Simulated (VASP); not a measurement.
# MgS (C2) in VASP: single point with PBE

Aim: the single point of MgS with PBE.

All numbers are computed with VASP 6.6.1; they aren't measurements. Logs are shortened: lines on timing, memory, paths and dates and some standing lists are left out, and cuts for length are marked.

**1. The cell of the first run**

It takes space group C2 (No. 5, monoclinic). Conventional cell: a = 5.490 Å, b = 6.670 Å, c = 5.577 Å, α = 90.00°, β = 116.64°, γ = 90.00°. Mg (site symmetry 1) has 3 S at 2.33 to 2.40 Å and 1 Mg at 2.51 Å within 3.1 Å. S (site symmetry 1) has 1 S at 2.24 Å and 3 Mg at 2.33 to 2.40 Å within 3.0 Å.

The cell was generated, and may not be a known phase.

**2. Single point, PBE**

Input file INCAR:

```
PREC = Accurate ; ENCUT = 600
EDIFF = 1E-6 ; ISMEAR = 0
SIGMA = 0.1 ; LREAL = F
LASPH = T ; NELM = 120
ALGO = Normal ; ISIF = 2
LWAVE = F ; LCHARG = F
GGA = PE ; NBANDS = 16
GGA_COMPAT = F
```

Input file KPOINTS:

```
regular mesh
0
Gamma
  4 4 4
```

Input file POSCAR:

```
MgS
1.0
    2.7447775300     -3.3348815000      0.0000000000
    2.7447775300      3.3348815000      0.0000000000
   -2.5007124800      0.0000000000      4.9849557500
Mg S
2 2
Direct
    0.7895701200      0.7957513300      0.7768867500
    0.2042486700      0.2104298800      0.2231132500
    0.5642106800      0.1962147700      0.6179265900
    0.8037852300      0.4357893200      0.3820734100
```

Potentials or basis: VASP PAW PBE potentials, release 64 (Mg, S).

Run with:

```console
cat potpaw_PBE.64/Mg/POTCAR potpaw_PBE.64/S/POTCAR > POTCAR
mpirun -np 1 vasp_std > vasp.out
```

OUTCAR:

```text
PREC = Accurate
   ENCUT = 600
   EDIFF = 1E-6
   ISMEAR = 0
   LREAL = F
   LASPH = T
   NELM = 120
   ISIF = 2
   GGA = PE

 ion  position               nearest neighbor table
   1  0.790  0.796  0.777-   4 2.33   3 2.38   3 2.40   2 2.51   2 3.31
   2  0.204  0.210  0.223-   3 2.33   4 2.38   4 2.40   1 2.51   1 3.31
   3  0.564  0.196  0.618-   4 2.24   2 2.33   1 2.38   1 2.40
   4  0.804  0.436  0.382-   3 2.24   1 2.33   2 2.38   2 2.40

  LATTYP: Found a base centered monoclinic cell.
 ALAT       =     5.4895550600
 B/A-ratio  =     1.2149915480
 C/A-ratio  =     1.0159361534
 COS(beta)  =    -0.4483944212

  Lattice vectors:

 A1 = (   2.7447775300,  -3.3348815000,   0.0000000000)
 A2 = (   2.7447775300,   3.3348815000,   0.0000000000)
 A3 = (  -2.5007124800,   0.0000000000,   4.9849557500)

Analysis of symmetry for initial positions (statically):
=====================================================================
 Subroutine PRICEL returns:
 Original cell was already a primitive cell.

 Routine SETGRP: Setting up the symmetry group for a
 base centered monoclinic supercell.

 Subroutine GETGRP returns: Found  2 space group operations
 (whereof  2 operations were pure point group operations)
 out of a pool of  4 trial point group operations.

The static configuration has the point symmetry C_2 .

Analysis of symmetry for dynamics (positions and initial velocities):
=====================================================================
 Subroutine PRICEL returns:
 Original cell was already a primitive cell.

 Routine SETGRP: Setting up the symmetry group for a
 base centered monoclinic supercell.

 Subroutine GETGRP returns: Found  2 space group operations
 (whereof  2 operations were pure point group operations)
 out of a pool of  4 trial point group operations.

The dynamic configuration has the point symmetry C_2 .

 Subroutine INISYM returns: Found  2 space group operations
 (whereof  2 operations are pure point group operations),
 and found     1 'primitive' translations

----------------------------------------------------------------------------------------

                                     Primitive cell

  volume of cell :      91.2597

  direct lattice vectors                    reciprocal lattice vectors
     2.744777530 -3.334881500  0.000000000     0.182164126 -0.149930365  0.091382978
     2.744777530  3.334881500  0.000000000     0.182164126  0.149930365  0.091382978
    -2.500712480  0.000000000  4.984955750     0.000000000  0.000000000  0.200603586

  length of vectors
     4.319171021  4.319171021  5.577037452     0.253009351  0.253009351  0.200603586

  position of ions in fractional coordinates (direct lattice)
     0.789570120  0.795751330  0.776886750
     0.204248670  0.210429880  0.223113250
     0.564210680  0.196214770  0.617926590
     0.803785230  0.435789320  0.382073410

  ion indices of the primitive-cell ions
   primitive index   ion index
                 1           1
                 2           2
                 3           3
                 4           4

----------------------------------------------------------------------------------------

 KPOINTS: regular mesh

Automatic generation of k-mesh.
 Grid dimensions read from file:
 generate k-points for:    4    4    4

 Generating k-lattice:

  Cartesian coordinates                     Fractional coordinates (reciprocal lattice)
     0.045541032 -0.037482591  0.022845745     0.250000000 -0.000000000 -0.000000000
     0.045541032  0.037482591  0.022845745    -0.000000000  0.250000000 -0.000000000
     0.000000000  0.000000000  0.050150897     0.000000000  0.000000000  0.250000000

  Length of vectors
     0.063252338  0.063252338  0.050150897

  Shift w.r.t. Gamma in fractional coordinates (k-lattice)
     0.000000000  0.000000000  0.000000000

 Subroutine IBZKPT returns following result:
 ===========================================

 Found     24 irreducible k-points:

 Following reciprocal coordinates:
            Coordinates               Weight
  0.000000  0.000000  0.000000      1.000000
  0.250000 -0.000000  0.000000      4.000000
  0.500000 -0.000000  0.000000      2.000000
  0.250000  0.250000  0.000000      2.000000
  0.500000  0.250000  0.000000      4.000000
 -0.250000  0.250000  0.000000      2.000000
[... 16 lines left out ...]
 -0.250000  0.250000  0.500000      2.000000
  0.500000  0.500000  0.500000      1.000000
   k-points           NKPTS =     24   k-points in BZ     NKDIM =     24   number of bands    NBANDS=     16
   number of dos      NEDOS =    301   number of ions     NIONS =      4
   total plane-waves  NPLWV =  62208
   dimension x,y,z NGX =    36 NGY =   36 NGZ =   48
   dimension x,y,z NGXF=    72 NGYF=   72 NGZF=   96
   ions per type =               2   2
   NGX,Y,Z   is equivalent  to a cutoff of  13.86, 13.86, 14.31 a.u.
   NGXF,Y,Z  is equivalent  to a cutoff of  27.71, 27.71, 28.62 a.u.
 SYSTEM =  unknown system
   PREC   = accura    normal or accurate (medium, high low for compatibility)
   ISTART =      0    job   : 0-new  1-cont  2-samecut
   ICHARG =      2    charge: 1-file 2-atom 10-const
   ISPIN  =      1    spin polarized calculation?
   LNONCOLLINEAR =      F non collinear calculations
   LSORBIT =      F    spin-orbit coupling
   LASPH  =      T    aspherical Exc in radial PAW
   ENCUT  =  600.0 eV  44.10 Ry    6.64 a.u.   8.63  8.63 11.14*2*pi/ulx,y,z
   NELM   =    120;   NELMIN=  2; NELMDL= -5     # of ELM steps
   EDIFF  = 0.1E-05   stopping-criterion for ELM
   LREAL  =      F    real-space projection
   EDIFFG = 0.1E-04   stopping-criterion for IOM
   NSW    =      0    number of steps for IOM
   IBRION =     -1    ionic relax: 0-MD 1-quasi-New 2-CG
   NFREE  =      0    steps in history (QN), initial steepest desc. (CG)
   ISIF   =      2    stress and relaxation
   ISYM   =      2    0-nonsym 1-usesym 2-fastsym
   POTIM  = 0.5000    time-step for ionic-motion
   TEBEG  =    0.0;   TEEND  =   0.0 temperature during run
   PSTRESS=    0.0 pullay stress
   NELECT =      16.0000    total number of electrons
   NUPDOWN=      -1.0000    fix difference up-down
   EMIN   =  10.00;   EMAX   =-10.00  energy-range for DOS
   EFERMI =   0.00;   METHOD = LEGACY
   ISMEAR =     0;   SIGMA  =   0.10  broadening in eV -4-tet -1-fermi 0-gaus
   EFERMI_NEDOS =   21; number of points for ismear=-14 and -15
   IALGO  =     38    algorithm
   IMIX   =      4    mixing-type and parameters
     AMIX     =   0.40;   BMIX     =  1.00
     AMIX_MAG =   1.60;   BMIX_MAG =  1.00
  volume/ion in A,a.u.               =      22.81       153.96
  Fermi-wavevector in a.u.,A,eV,Ry     =   0.916267  1.731493 11.422697  0.839545
  Thomas-Fermi vector in A             =   2.041103
   LORBIT       =      0    0 simple, 1 ext, 2 COOP (PROOUT), +10 PAW based schemes
   GGA     = PE    functional components
   LHFCALC =     F    Hartree Fock is set to
   AEXX    =    0.0000 exact exchange contribution
   IVDW    =     0    specifies the selected vdW correction
   LEPSILON=     F    determine dielectric tensor
   LRPA    =     F    only Hartree local field effects (RPA)
 non-spin polarized calculation
 Gauss-broadening in eV      SIGMA  =   0.10
  energy-cutoff  :      600.00
  volume of cell :       91.26
 maximum number of plane-waves:      3063
 NGX is ok and might be reduce to    36

 number of electron      16.0000000 magnetization

 Free energy of the ion-electron system (eV)
  ---------------------------------------------------
  ext. energy  EPLUGINS =         0.00000000
  ---------------------------------------------------
  free energy    TOTEN  =       -11.64005506 eV

  energy without entropy =      -11.63145375  energy(sigma->0) =      -11.63575441

 E-fermi :   3.4206     XC(G=0):  -8.4592

 val. band max:        3.3712810530   @ k =   0.2500  -0.0000   0.2500
 cond. band min:       3.4271994195   @ k =   0.2500   0.2500   0.5000
 fundamental gap:      0.0559183666
 Fermi energy:         3.4205542052

 k-point     1 :       0.0000    0.0000    0.0000
  band No.  band energies     occupation
      1     -12.2664      2.00000
      2      -8.4702      2.00000
      3      -2.8748      2.00000
      4      -1.4264      2.00000
      5      -0.5309      2.00000
      6      -0.0982      2.00000
[... 8 lines left out ...]
     15      10.7945      0.00000
     16      11.0341      0.00000

 k-point     2 :       0.2500   -0.0000    0.0000
  band No.  band energies     occupation
      1     -12.1328      2.00000
      2      -8.6373      2.00000
      3      -3.0268      2.00000
      4      -1.7130      2.00000
      5      -0.9535      2.00000
      6      -0.0039      2.00000
[... 8 lines left out ...]
     15       9.7305      0.00000
     16      10.6578      0.00000

 k-point     3 :       0.5000   -0.0000    0.0000
  band No.  band energies     occupation
      1     -11.9831      2.00000
      2      -8.8271      2.00000
      3      -3.0950      2.00000
      4      -2.1305      2.00000
      5      -1.0079      2.00000
      6       0.0160      2.00000
[... 8 lines left out ...]
     15      10.7881      0.00000
     16      11.1703      0.00000

 k-point     4 :       0.2500    0.2500    0.0000
  band No.  band energies     occupation
      1     -11.9913      2.00000
      2      -8.7953      2.00000
      3      -3.0677      2.00000
      4      -1.9949      2.00000
      5      -1.6753      2.00000
      6       0.6301      2.00000
[... 8 lines left out ...]
     15       9.5898      0.00000
     16      10.8199      0.00000
[... 324 lines left out ...]
 k-point    22 :       0.5000    0.2500    0.5000
  band No.  band energies     occupation
      1     -11.8594      2.00000
      2      -8.9582      2.00000
      3      -3.0364      2.00000
      4      -1.9962      2.00000
      5      -1.6266      2.00000
      6       0.2088      2.00000
[... 8 lines left out ...]
     15      10.6927      0.00000
     16      11.3032      0.00000

 k-point    23 :      -0.2500    0.2500    0.5000
  band No.  band energies     occupation
      1     -11.9938      2.00000
      2      -8.8006      2.00000
      3      -2.9523      2.00000
      4      -2.2596      2.00000
      5      -1.3483      2.00000
      6       0.3442      2.00000
[... 8 lines left out ...]
     15      10.4466      0.00000
     16      11.1086      0.00000

 k-point    24 :       0.5000    0.5000    0.5000
  band No.  band energies     occupation
      1     -11.7861      2.00000
      2      -8.9101      2.00000
      3      -3.3600      2.00000
      4      -2.0525      2.00000
      5      -1.7917      2.00000
      6       0.1310      2.00000
[... 8 lines left out ...]
     15      11.1186      0.00000
     16      11.2888      0.00000

------------------------ aborting loop because EDIFF is reached ----------------------------------------

  FORCE on cell =-STRESS in cart. coord.  units (eV):
  Direction    XX          YY          ZZ          XY          YZ          ZX
  --------------------------------------------------------------------------------------
  -------------------------------------------------------------------------------------
  Total        3.6520935      4.6324437      9.6672977      0.0000000      0.0000000      3.3999787
  in kB       64.1170616     81.3283334    169.7214813      0.0000000      0.0000000     59.6908711
  external PRESSURE =     105.0556254 kB  Pullay stress =       0.0000000 kB

 VOLUME and BASIS-vectors are now :
 -----------------------------------------------------------------------------
  energy-cutoff  :      600.00
  volume of cell :       91.26
      direct lattice vectors                 reciprocal lattice vectors
     2.744777530 -3.334881500  0.000000000     0.182164126 -0.149930365  0.091382978
     2.744777530  3.334881500  0.000000000     0.182164126  0.149930365  0.091382978
    -2.500712480  0.000000000  4.984955750     0.000000000  0.000000000  0.200603586

 POSITION                                       TOTAL-FORCE (eV/Angst)
 -----------------------------------------------------------------------------------
      2.40858      0.02061      3.87275        -0.294503      0.110351     -0.081569
      0.58026      0.02061      1.11221         0.294503      0.110351      0.081569
      0.54194     -1.22722      3.08034        -1.189117     -0.110351      0.959192
      2.44690     -1.22722      1.90462         1.189117     -0.110351     -0.959192
 -----------------------------------------------------------------------------------
    total drift:                               -0.000000     -0.000621     -0.000000

  FREE ENERGIE OF THE ION-ELECTRON SYSTEM (eV)
  ---------------------------------------------------
  free  energy   TOTEN  =       -11.6400550613 eV

  energy  without entropy=      -11.6314537540  energy(sigma->0) =      -11.63575441
```

Run time: 95 s. Hardware: 1 thread of Intel Xeon 8481C, shared host; peak memory 0.24 GiB.

Results:

```yaml
Free_energy: -11.6401 eV
Pressure: 10.5 GPa
Largest_force: 1.532 eV/Å
Band_gap_on_the_k_mesh: zero (bands 8 and 9 overlap by 0.34 eV)
```

Forces in eV/Å, atoms in the order of the input:
```
Mg  -0.295  0.110 -0.082
Mg   0.295  0.110  0.082
S   -1.189 -0.110  0.959
S    1.189 -0.110 -0.959
```

Stress tensor (GPa, compression positive):
```
 6.41  0.00  5.97
 0.00  8.13  0.00
 5.97  0.00 16.97
```

Caveat: the k points lie up to 0.40 Å⁻¹ apart; semilocal functionals underestimate gaps, and a narrow one can read as zero; forces of over 1 eV/Å act on the atoms, so gaps and moduli don't describe the material at rest.

The gap in the log of VASP goes by the Fermi energy; the results here count the filled bands.